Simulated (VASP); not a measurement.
Crystal: Mg2SO.

```
CELL_PARAMETERS angstrom
1.66996 0.96415 5.49749
-1.66996 0.96415 5.49749
0.00000 -1.92831 5.49749
ATOMIC_POSITIONS crystal
O 0.00000 0.00000 0.00000
S 0.50000 0.50000 0.50000
Mg 0.26166 0.26166 0.26166
Mg 0.73834 0.73834 0.73834
```

Base run:

* Program: VASP 6.6.1
* Functional: PBEsol
* Potentials or basis: VASP PAW PBE potentials, release 64 (O, S, Mg)
* Cutoff: 600 eV
* k mesh: 6 × 6 × 6
* Occupations: fermi-dirac, width 0.5 eV
* Spin: no spin polarisation

Its results: band gap on the k mesh 1.00 eV; pressure -0.3 GPa; largest force 0.199 eV/Å.

Q: The run is repeated on the same cell with these changes: occupations from fermi-dirac, width 0.5 eV to methfessel-paxton, width 0.2 eV. What comes out?

A: Band gap on the k mesh 0.85 eV; pressure -0.7 GPa; largest force 0.022 eV/Å.

Caveats: the PAW data sets were made with another functional, which shifts forces and pressure a little; the smearing spreads over this small gap (at least some runs); so wide a smearing shifts energies and pressures (at least some runs).

Run times: of two timed runs behind this (PBEsol single point; inputs of 4 atoms), the shorter took 86 s of wall time and the longer 2.6 min, on one MPI rank of Intel Xeon 8481C. Launch command: `mpirun -np 1 vasp_std > vasp.out`. The hosts were shared with other jobs, which can slow a run.
